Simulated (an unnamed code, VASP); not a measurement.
## One calculation of Hf3H4, two programs

File INCAR:

```
ALGO     = Normal         # electronic algorithm
EDIFF    = 1E-6           # SCF threshold, eV
EDIFFG   = -0.01          # ionic threshold
ENCUT    = 600            # plane-wave cutoff, eV
GGA      = PE             # functional
IBRION   = 2              # ionic algorithm
ISIF     = 3              # what is computed and relaxed
ISMEAR   = 0              # smearing method
LASPH    = T              # aspherical terms in the spheres
LCHARG   = F              # write CHGCAR
LREAL    = F              # projectors in reciprocal space
LWAVE    = F              # write WAVECAR
NELM     = 60             # most SCF steps
NSW      = 100            # ionic steps
PREC     = Accurate       # precision mode
SIGMA    = 0.1            # smearing width, eV
```

KPOINTS

```
k-points
0
Gamma
  12 12 4
```

File POSCAR:

```
Hf3H4
1.0
    3.3230762346      0.0000000000      0.0000000000
   -1.6615381173      2.8778684378      0.0000000000
    0.0000000000      0.0000000000      8.0996078174
Hf H
3 4
Direct
    0.3333333333      0.6666666667      0.6712748602
    0.6666666667      0.3333333333      0.3287251398
    0.0000000000      0.0000000000      0.0000000000
    0.3333333333      0.6666666667      0.9201769444
    0.3333333333      0.6666666667      0.4182750211
    0.6666666667      0.3333333333      0.5817249789
    0.6666666667      0.3333333333      0.0798230556
```

Input for the unnamed code:

```yaml
crystal:
  lattice:
    - [3.3230762346, 0.0, 0.0]
    - [-1.6615381173, 2.8778684378, 0.0]
    - [0.0, 0.0, 8.0996078174]
  atoms:
    - { symbol: Hf, position: [0.3333333333, 0.6666666667, 0.6712748602] }
    - { symbol: Hf, position: [0.6666666667, 0.3333333333, 0.3287251398] }
    - { symbol: Hf, position: [0.0, 0.0, 0.0] }
    - { symbol: H, position: [0.3333333333, 0.6666666667, 0.9201769444] }
    - { symbol: H, position: [0.3333333333, 0.6666666667, 0.4182750211] }
    - { symbol: H, position: [0.6666666667, 0.3333333333, 0.5817249789] }
    - { symbol: H, position: [0.6666666667, 0.3333333333, 0.0798230556] }
basis:
  ecutwfc: 420
kpoints:
  mp_grid: { grid: [12, 12, 4] }
hamiltonian:
  xc: pbe
scf:
  occupations: { method: gaussian, width: 0.1 }
output:
  forces: true
  stress: true
  eigenvalues: true
relax:
  adjacent_minimum: "off"
  f_tol: 0.01
  max_steps: 80
  cell: { stress_tol: 0.05 }
```

Change from the starting cell: built by hand: H-deficient fluorite, vacancies spread along 111 (P-3m1, No. 164).

Alike in both runs: task relaxation of cell and atoms; functional PBE; k mesh 12 × 12 × 4; occupations gaussian, width 0.1 eV; no spin polarisation.

|  | VASP | unnamed code |
| --- | --- | --- |
| version | VASP 6.6.1 | unnamed code |
| potentials or method | VASP PAW PBE potentials, release 64 (Hf_pv, H) | scalar-relativistic, plane waves, PAW |
| plane-wave cutoff (eV) | 600 | 420 |
| valence electrons in the cell | 34 | 82 |

The unnamed code gave:

| Item | Value |
| --- | --- |
| gap on the k mesh at the Fermi level, each at its own relaxed structure (eV) | none |
| relaxed volume (Å³/atom) | 11.07 |
| relaxed length of the cell vector where the two differ most in proportion (Å) | 8.129 |

What did VASP give for the same quantities?

gap on the k mesh at the Fermi level, each at its own relaxed structure (eV): none; relaxed volume (Å³/atom): 11.02; relaxed length of the cell vector where the two differ most in proportion (Å): 8.115.

A gap of «none» marks a metal or a gap that the smearing closes. VASP's potentials hold 34 valence electrons a cell and the unnamed code's 82, so a difference there can come from the potentials and not from the codes.

Neither program's run includes spin-orbit coupling.

Time and hardware:

|  | unnamed code | VASP |
| --- | --- | --- |
| wall time | 76 s | not given |
| run on | 1 thread | 1 core |
| processor | Arm Neoverse V1 | Intel Xeon 6975P-C (Granite Rapids) |
| launch command | `dft run input.yaml --threads 1 --pin off --max-ram 2560MiB --backend cpu --events-out ev --progress --plain --runs-dir out` | `mpirun -np 1 vasp_std > vasp.out` |

Each run was timed once on a host shared with other jobs, which can slow it. The unnamed code's time covers its whole relaxation, of 4 steps. The unnamed code was a development build.
